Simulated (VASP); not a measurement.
# InP in VASP: further runs

The runs below take InP through single point, with HSE06.

Everything below comes from runs of VASP 6.6.1. Logs are shortened: lines on timing, memory, paths and dates and some standing lists are left out, and cuts for length are marked.

**1. The cell of the first run**

It takes space group F-43m (No. 216, cubic). The conventional cell has a = 5.908 Å, b = 5.908 Å, c = 5.908 Å, α = 90.00°, β = 90.00°, γ = 90.00°. Within 3.4 Å of In (site symmetry -43m) lie 4 P at 2.56 Å. P (site symmetry -43m) has 4 In at 2.56 Å within 3.4 Å.

**2. Single point, HSE06**

POSCAR

```
InP
1.0
    0.0000000000      2.9537876392      2.9537876392
    2.9537876392      0.0000000000      2.9537876392
    2.9537876392      2.9537876392      0.0000000000
In P
1 1
Direct
    0.0000000000      0.0000000000      0.0000000000
    0.2500000000      0.2500000000      0.2500000000
```

INCAR.step1

```
SYSTEM = InP
PREC = Accurate
ENCUT = 520
EDIFF = 1E-5
ISMEAR = 0
SIGMA = 0.01
LREAL = .False.
LASPH = .True.
NELM = 60
ALGO = Normal
ISIF = 2
LWAVE = .True.
NBANDS = 16
GGA = PE
KPAR = 2
```

INCAR.step2

```
SYSTEM = InP
PREC = Accurate
ENCUT = 520
EDIFF = 1E-6
ISMEAR = 0
SIGMA = 0.01
LREAL = .False.
LASPH = .True.
NELM = 60
ALGO = Normal
ISIF = 2
LWAVE = .False.
LCHARG = .True.
GGA = PE
LHFCALC = .True.
HFSCREEN = 0.2079
PRECFOCK = Normal
LVHAR = .True.
NBANDS = 16
ISTART = 1
KPAR = 2
```

KPOINTS

```
regular mesh
0
Gamma
  6 6 6
  0 0 0
```

Potentials or basis: VASP PAW PBE potentials, release 64 (In_d, P).

Started as:

```sh
> cat potpaw_PBE.64/In_d/POTCAR potpaw_PBE.64/P/POTCAR > POTCAR
> cp INCAR.step1 INCAR
> mpirun -np 2 vasp_std > vasp.out
> cp INCAR.step2 INCAR
> mpirun -np 2 vasp_std > vasp.out
```

OUTCAR:

```text
SYSTEM = InP
   PREC = Accurate
   ENCUT = 520
   EDIFF = 1E-6
   ISMEAR = 0
   LREAL = .False.
   LASPH = .True.
   NELM = 60
   ISIF = 2
   GGA = PE
   LHFCALC = .True.
   HFSCREEN = 0.2079
   PRECFOCK = Normal
   ISTART = 1

 ion  position               nearest neighbor table
   1  0.000  0.000  0.000-   2 2.56   2 2.56   2 2.56   2 2.56
   2  0.250  0.250  0.250-   1 2.56   1 2.56   1 2.56   1 2.56

  LATTYP: Found a face centered cubic cell.
 ALAT       =     5.9075752784

  Lattice vectors:

 A1 = (   0.0000000000,   2.9537876392,   2.9537876392)
 A2 = (   2.9537876392,   0.0000000000,   2.9537876392)
 A3 = (   2.9537876392,   2.9537876392,   0.0000000000)

Analysis of symmetry for initial positions (statically):
=====================================================================
 Subroutine PRICEL returns:
 Original cell was already a primitive cell.

 Routine SETGRP: Setting up the symmetry group for a
 face centered cubic supercell.

 Subroutine GETGRP returns: Found 24 space group operations
 (whereof 24 operations were pure point group operations)
 out of a pool of 48 trial point group operations.

The static configuration has the point symmetry T_d .

Analysis of symmetry for dynamics (positions and initial velocities):
=====================================================================
 Subroutine PRICEL returns:
 Original cell was already a primitive cell.

 Routine SETGRP: Setting up the symmetry group for a
 face centered cubic supercell.

 Subroutine GETGRP returns: Found 24 space group operations
 (whereof 24 operations were pure point group operations)
 out of a pool of 48 trial point group operations.

The dynamic configuration has the point symmetry T_d .

 Subroutine INISYM returns: Found 24 space group operations
 (whereof 24 operations are pure point group operations),
 and found     1 'primitive' translations

----------------------------------------------------------------------------------------

                                     Primitive cell

  volume of cell :      51.5428

  direct lattice vectors                    reciprocal lattice vectors
     0.000000000  2.953787639  2.953787639    -0.169274187  0.169274187  0.169274187
     2.953787639  0.000000000  2.953787639     0.169274187 -0.169274187  0.169274187
     2.953787639  2.953787639  0.000000000     0.169274187  0.169274187 -0.169274187

  length of vectors
     4.177286540  4.177286540  4.177286540     0.293191492  0.293191492  0.293191492

  position of ions in fractional coordinates (direct lattice)
     0.000000000  0.000000000  0.000000000
     0.250000000  0.250000000  0.250000000

  ion indices of the primitive-cell ions
   primitive index   ion index
                 1           1
                 2           2

----------------------------------------------------------------------------------------

 KPOINTS: regular mesh

Automatic generation of k-mesh.
 Grid dimensions read from file:
 generate k-points for:    6    6    6

 Generating k-lattice:

  Cartesian coordinates                     Fractional coordinates (reciprocal lattice)
    -0.028212364  0.028212364  0.028212364     0.166666667  0.000000000  0.000000000
     0.028212364 -0.028212364  0.028212364     0.000000000  0.166666667  0.000000000
     0.028212364  0.028212364 -0.028212364     0.000000000  0.000000000  0.166666667

  Length of vectors
     0.048865249  0.048865249  0.048865249

  Shift w.r.t. Gamma in fractional coordinates (k-lattice)
     0.000000000  0.000000000  0.000000000

 Subroutine IBZKPT returns following result:
 ===========================================

 Found     16 irreducible k-points:

 Following reciprocal coordinates:
            Coordinates               Weight
  0.000000  0.000000  0.000000      1.000000
  0.166667  0.000000  0.000000      8.000000
  0.333333  0.000000  0.000000      8.000000
  0.500000  0.000000  0.000000      4.000000
  0.166667  0.166667  0.000000      6.000000
  0.333333  0.166667  0.000000     24.000000
[... 8 lines left out ...]
 -0.333333  0.333333  0.166667     24.000000
 -0.333333  0.500000  0.166667     12.000000
   k-points           NKPTS =     16   k-points in BZ     NKDIM =    216   number of bands    NBANDS=     16
   number of dos      NEDOS =    301   number of ions     NIONS =      2
   total plane-waves  NPLWV =  32768
   dimension x,y,z NGX =    32 NGY =   32 NGZ =   32
   dimension x,y,z NGXF=    64 NGYF=   64 NGZF=   64
   ions per type =               1   1
   NGX,Y,Z   is equivalent  to a cutoff of  12.74, 12.74, 12.74 a.u.
   NGXF,Y,Z  is equivalent  to a cutoff of  25.47, 25.47, 25.47 a.u.
 SYSTEM =  InP
   PREC   = accura    normal or accurate (medium, high low for compatibility)
   ISTART =      1    job   : 0-new  1-cont  2-samecut
   ICHARG =      0    charge: 1-file 2-atom 10-const
   ISPIN  =      1    spin polarized calculation?
   LNONCOLLINEAR =      F non collinear calculations
   LSORBIT =      F    spin-orbit coupling
   LASPH  =      T    aspherical Exc in radial PAW
   ENCUT  =  520.0 eV  38.22 Ry    6.18 a.u.   7.77  7.77  7.77*2*pi/ulx,y,z
   NELM   =     60;   NELMIN=  2; NELMDL=  0     # of ELM steps
   EDIFF  = 0.1E-05   stopping-criterion for ELM
   LREAL  =      F    real-space projection
   EDIFFG = 0.1E-04   stopping-criterion for IOM
   NSW    =      0    number of steps for IOM
   IBRION =     -1    ionic relax: 0-MD 1-quasi-New 2-CG
   NFREE  =      0    steps in history (QN), initial steepest desc. (CG)
   ISIF   =      2    stress and relaxation
   ISYM   =      3    0-nonsym 1-usesym 2-fastsym
   POTIM  = 0.5000    time-step for ionic-motion
   TEBEG  =    0.0;   TEEND  =   0.0 temperature during run
   PSTRESS=    0.0 pullay stress
   NELECT =      18.0000    total number of electrons
   NUPDOWN=      -1.0000    fix difference up-down
   EMIN   =  10.00;   EMAX   =-10.00  energy-range for DOS
   EFERMI =   0.00;   METHOD = LEGACY
   ISMEAR =     0;   SIGMA  =   0.01  broadening in eV -4-tet -1-fermi 0-gaus
   EFERMI_NEDOS =   21; number of points for ismear=-14 and -15
   IALGO  =     38    algorithm
   IMIX   =      1    mixing-type and parameters
     AMIX     =   0.40;   BMIX     =  1.00
     AMIX_MAG =   1.60;   BMIX_MAG =  1.00
  volume/ion in A,a.u.               =      25.77       173.91
  Fermi-wavevector in a.u.,A,eV,Ry     =   1.152860  2.178589 18.083301  1.329085
  Thomas-Fermi vector in A             =   2.289508
   LORBIT       =      0    0 simple, 1 ext, 2 COOP (PROOUT), +10 PAW based schemes
   GGA     = PE    functional components
   LHFCALC =     T    Hartree Fock is set to
   PRECFOCK=normal    Normal, Fast or Accurate (Low or Medium for compatibility)
   ENCUT4O =  -1.0   cutoff for four orbital integrals eV
   NKREDX  =     1    reduce k-point grid by
   NKREDY  =     1    reduce k-point grid by
   NKREDZ  =     1    reduce k-point grid by
   AEXX    =    0.2500 exact exchange contribution
   HFSCREEN=    0.2079 screening length (either q_TF or 0.3 A-1)
   HFSCREENC=   0.2079 screening length for correlation (either q_TF or 0.3 A-1)
   ENCUTFOCK=  -1.0 apply spherical cutoff to Coloumb kernel
   IVDW    =     0    specifies the selected vdW correction
   LEPSILON=     F    determine dielectric tensor
   LRPA    =     F    only Hartree local field effects (RPA)
 non-spin polarized calculation
 Gauss-broadening in eV      SIGMA  =   0.01
  energy-cutoff  :      520.00
  volume of cell :       51.54
 maximum number of plane-waves:      1411
  NGX = 24; NGY = 24; NGZ = 24

 number of electron      18.0000009 magnetization

 Free energy of the ion-electron system (eV)
  ---------------------------------------------------
  ext. energy  EPLUGINS =         0.00000000
  ---------------------------------------------------
  free energy    TOTEN  =        -9.98565997 eV

  energy without entropy =       -9.98565997  energy(sigma->0) =       -9.98565997

 E-fermi :   4.5968     XC(G=0):  -7.6479

 val. band max:        4.5145735217   @ k =   0.0000   0.0000   0.0000
 cond. band min:       5.8682518607   @ k =   0.0000   0.0000   0.0000
 fundamental gap:      1.3536783390
 Fermi energy:         4.5968178373

 k-point     1 :       0.0000    0.0000    0.0000
  band No.  band energies     occupation
      1     -11.3306      2.00000
      2     -11.3306      2.00000
      3     -11.3306      2.00000
      4     -11.1806      2.00000
      5     -11.1806      2.00000
      6      -8.0575      2.00000
[... 8 lines left out ...]
     15      14.9682      0.00000
     16      14.9682      0.00000

 k-point     2 :       0.1667    0.0000    0.0000
  band No.  band energies     occupation
      1     -11.3579      2.00000
      2     -11.3189      2.00000
      3     -11.3189      2.00000
      4     -11.1803      2.00000
      5     -11.1803      2.00000
      6      -7.7297      2.00000
[... 8 lines left out ...]
     15      14.0695      0.00000
     16      14.8930      0.00000

 k-point     3 :       0.3333    0.0000    0.0000
  band No.  band energies     occupation
      1     -11.4099      2.00000
      2     -11.3000      2.00000
      3     -11.3000      2.00000
      4     -11.1749      2.00000
      5     -11.1749      2.00000
      6      -6.8854      2.00000
[... 8 lines left out ...]
     15      14.5993      0.00000
     16      14.5993      0.00000

 k-point     4 :       0.5000    0.0000    0.0000
  band No.  band energies     occupation
      1     -11.4347      2.00000
      2     -11.2932      2.00000
      3     -11.2932      2.00000
      4     -11.1693      2.00000
      5     -11.1693      2.00000
      6      -6.2660      2.00000
[... 8 lines left out ...]
     15      16.2825      0.00000
     16      16.2825      0.00000
[... 172 lines left out ...]
 k-point    14 :       0.5000    0.3333    0.1667
  band No.  band energies     occupation
      1     -11.4491      2.00000
      2     -11.2786      2.00000
      3     -11.2622      2.00000
      4     -11.1983      2.00000
      5     -11.1646      2.00000
      6      -6.2275      2.00000
[... 8 lines left out ...]
     15      16.6840      0.00000
     16      17.4284      0.00000

 k-point    15 :      -0.3333    0.3333    0.1667
  band No.  band energies     occupation
      1     -11.4581      2.00000
      2     -11.2786      2.00000
      3     -11.2521      2.00000
      4     -11.1934      2.00000
      5     -11.1690      2.00000
      6      -5.7374      2.00000
[... 8 lines left out ...]
     15      16.6484      0.00000
     16      17.2493      0.00000

 k-point    16 :      -0.3333    0.5000    0.1667
  band No.  band energies     occupation
      1     -11.4765      2.00000
      2     -11.2620      2.00000
      3     -11.2391      2.00000
      4     -11.2072      2.00000
      5     -11.1614      2.00000
      6      -5.5272      2.00000
[... 8 lines left out ...]
     15      16.9466      0.00000
     16      17.6284      0.00000

------------------------ aborting loop because EDIFF is reached ----------------------------------------

  FORCE on cell =-STRESS in cart. coord.  units (eV):
  Direction    XX          YY          ZZ          XY          YZ          ZX
  --------------------------------------------------------------------------------------
  -------------------------------------------------------------------------------------
  Total       -0.1186201     -0.1186201     -0.1186201      0.0000000      0.0000000      0.0000000
  in kB       -3.6872372     -3.6872372     -3.6872372      0.0000000      0.0000000      0.0000000
  external PRESSURE =      -3.6872372 kB  Pullay stress =       0.0000000 kB

 VOLUME and BASIS-vectors are now :
 -----------------------------------------------------------------------------
  energy-cutoff  :      520.00
  volume of cell :       51.54
      direct lattice vectors                 reciprocal lattice vectors
     0.000000000  2.953787639  2.953787639    -0.169274187  0.169274187  0.169274187
     2.953787639  0.000000000  2.953787639     0.169274187 -0.169274187  0.169274187
     2.953787639  2.953787639  0.000000000     0.169274187  0.169274187 -0.169274187

 POSITION                                       TOTAL-FORCE (eV/Angst)
 -----------------------------------------------------------------------------------
      0.00000      0.00000      0.00000        -0.000000     -0.000000     -0.000000
      1.47689      1.47689      1.47689         0.000000      0.000000      0.000000
 -----------------------------------------------------------------------------------
    total drift:                                0.000062      0.000051      0.000036

  FREE ENERGIE OF THE ION-ELECTRON SYSTEM (eV)
  ---------------------------------------------------
  free  energy   TOTEN  =        -9.9856599736 eV

  energy  without entropy=       -9.9856599736  energy(sigma->0) =       -9.98565997
```

Wall time 9.6 min (2 MPI ranks of Intel Xeon 6975P-C (Granite Rapids), shared host); peak memory 0.28 GiB.

Results:

- Free energy: -9.9857 eV
- Pressure: -0.4 GPa
- Band gap on the k mesh: 1.35 eV

Levels at points of the mesh, in eV from the valence-band top:
```csv
k point,band 6,band 7,band 8,band 9,band 10,band 11,band 12,band 13
"(0.00, 0.00, 0.00)",-12.57,0.00,0.00,0.00,1.35,4.91,4.91,4.91
"(0.50, 0.00, 0.00)",-10.78,-6.11,-1.02,-1.02,2.19,5.65,5.65,7.98
"(0.50, 0.50, 0.00)",-10.10,-6.13,-2.45,-2.45,2.40,2.99,10.26,10.74
```

Caveat: the PAW data sets were made with another functional, which shifts forces and pressure a little; spin-orbit coupling is left out, which moves the levels of the heavy elements.

**3. Single point, HSE06 (strain +0.5%)**

POSCAR

```
InP
1.0
    0.0000000000      2.9685565774      2.9685565774
    2.9685565774      0.0000000000      2.9685565774
    2.9685565774      2.9685565774      0.0000000000
In P
1 1
Direct
    0.0000000000      0.0000000000      0.0000000000
    0.2500000000      0.2500000000      0.2500000000
```

INCAR.step1

```
SYSTEM = InP
ALGO = Normal ; EDIFF = 1E-5
ENCUT = 520 ; GGA = PE
ISIF = 2 ; ISMEAR = 0
KPAR = 2 ; LASPH = .TRUE.
LCHARG = .FALSE. ; LREAL = .FALSE.
LWAVE = .TRUE. ; NBANDS = 16
NELM = 80 ; PREC = Accurate
SIGMA = 0.01
```

INCAR.step2

```
SYSTEM = InP
ALGO = Normal ; EDIFF = 1E-7
ENCUT = 520 ; GGA = PE
HFSCREEN = 0.2079 ; ISIF = 2
ISMEAR = 0 ; ISTART = 1
KPAR = 2 ; LASPH = .TRUE.
LCHARG = .FALSE. ; LHFCALC = .TRUE.
LREAL = .FALSE. ; LWAVE = .FALSE.
NBANDS = 16 ; NELM = 80
PREC = Accurate ; PRECFOCK = Normal
SIGMA = 0.01
```

KPOINTS

```
k-points
0
G
  6 6 6
  0 0 0
```

Potentials or basis: VASP PAW PBE potentials, release 64 (In_d, P).

Started as:

```sh
> cat potpaw_PBE.64/In_d/POTCAR potpaw_PBE.64/P/POTCAR > POTCAR
> cp INCAR.step1 INCAR
> mpirun -np 2 vasp_std > vasp.out
> cp INCAR.step2 INCAR
> mpirun -np 2 vasp_std > vasp.out
```

It took 13 min on 2 MPI ranks of Intel Xeon 6975P-C (Granite Rapids), shared host; peak memory 0.28 GiB.

Results (log left out):

```
Free energy            : -9.9820 eV
Pressure               : -1.3 GPa
Band gap on the k mesh : 1.26 eV
```

Levels at points of the mesh, in eV from the valence-band top:
| k point | band 6 | band 7 | band 8 | band 9 | band 10 | band 11 | band 12 | band 13 |
| --- | --- | --- | --- | --- | --- | --- | --- | --- |
| (0.00, 0.00, 0.00) | -12.47 | 0.00 | 0.00 | 0.00 | 1.26 | 4.91 | 4.91 | 4.91 |
| (0.50, 0.00, 0.00) | -10.73 | -6.03 | -1.00 | -1.00 | 2.15 | 5.64 | 5.64 | 7.95 |
| (0.50, 0.50, 0.00) | -10.06 | -6.06 | -2.40 | -2.40 | 2.42 | 2.98 | 10.15 | 10.63 |

Caveat: the cell differs from its parent crystal (strain +0.5%); the PAW data sets were made with another functional, which shifts forces and pressure a little; spin-orbit coupling is left out, which moves the levels of the heavy elements.

**4. Single point, HSE06 (uniaxial z strain -0.5%)**

POSCAR

```
InP
1.0
    0.0000000000      2.9537876392      2.9390187010
    2.9537876392      0.0000000000      2.9390187010
    2.9537876392      2.9537876392      0.0000000000
In P
1 1
Direct
    0.0000000000      0.0000000000      0.0000000000
    0.2500000000      0.2500000000      0.2500000000
```

INCAR.step1

```
SYSTEM = InP
ALGO = Normal ; EDIFF = 1E-5
ENCUT = 520 ; GGA = PE
ISIF = 2 ; ISMEAR = 0
KPAR = 2 ; LASPH = .TRUE.
LREAL = .FALSE. ; LWAVE = .TRUE.
NBANDS = 16 ; NELM = 80
PREC = Accurate ; SIGMA = 0.01
```

INCAR.step2

```
SYSTEM = InP
ALGO = Normal ; EDIFF = 1E-6
ENCUT = 520 ; GGA = PE
HFSCREEN = 0.2079 ; ISIF = 2
ISMEAR = 0 ; ISTART = 1
KPAR = 2 ; LASPH = .TRUE.
LCHARG = .TRUE. ; LHFCALC = .TRUE.
LREAL = .FALSE. ; LVHAR = .TRUE.
LWAVE = .FALSE. ; NBANDS = 16
NELM = 80 ; PREC = Accurate
PRECFOCK = Normal ; SIGMA = 0.01
```

KPOINTS is that of step 3.

Started as:

```sh
> cat potpaw_PBE.64/In_d/POTCAR potpaw_PBE.64/P/POTCAR > POTCAR
> cp INCAR.step1 INCAR
> mpirun -np 2 vasp_std > vasp.out
> cp INCAR.step2 INCAR
> mpirun -np 2 vasp_std > vasp.out
```

Wall time 16 min (2 MPI ranks of Intel Xeon 6975P-C (Granite Rapids), shared host); peak memory 0.3 GiB.

It converged, with:

- Free energy: -9.9857 eV
- Pressure: 0.0 GPa
- Band gap on the k mesh: 1.37 eV

Stress tensor (GPa, compression positive):
```
-0.10  0.00  0.00
 0.00 -0.10  0.00
 0.00  0.00  0.13
```

Levels at points of the mesh, in eV from the valence-band top:
| k point | band 7 | band 8 | band 9 | band 10 | band 11 | band 12 |
| --- | --- | --- | --- | --- | --- | --- |
| (0.00, 0.00, 0.00) | -0.02 | -0.02 | 0.00 | 1.37 | 4.89 | 4.90 |
| (0.50, 0.00, 0.00) | -6.16 | -1.07 | -1.03 | 2.19 | 5.61 | 5.65 |
| (0.50, 0.50, 0.00) | -6.15 | -2.51 | -2.51 | 2.36 | 2.94 | 10.31 |
| (0.50, 0.00, 0.50) | -6.18 | -2.48 | -2.48 | 2.39 | 2.99 | 10.26 |

Caveat: the cell differs from its parent crystal (uniaxial z strain -0.5%); the PAW data sets were made with another functional, which shifts forces and pressure a little; spin-orbit coupling is left out, which moves the levels of the heavy elements.

**5. The runs side by side**

| cell | gap on the mesh (eV) | pressure (GPa) |
| --- | --- | --- |
| a = 4.177 Å, angles 60.0°, 2 atoms | 1.35 | -0.4 |
| a = 4.198 Å, angles 60.0°, 2 atoms | 1.26 | -1.3 |
| a = 4.167, b = 4.167, c = 4.177 Å, angles 59.9, 59.9, 60.2°, 2 atoms | 1.37 | 0.0 |

Alike in all rows: task single point; level HSE06; potentials or basis VASP PAW PBE potentials, release 64 (In_d, P); no spin polarisation; k mesh 6 × 6 × 6; cutoff (eV) 520; smearing gaussian 0.01 eV.

Caveats: the PAW data sets were made with another functional, which shifts forces and pressure a little; spin-orbit coupling is left out, which moves the levels of the heavy elements.

Absolute energies hang on the potentials; compare differences alone.
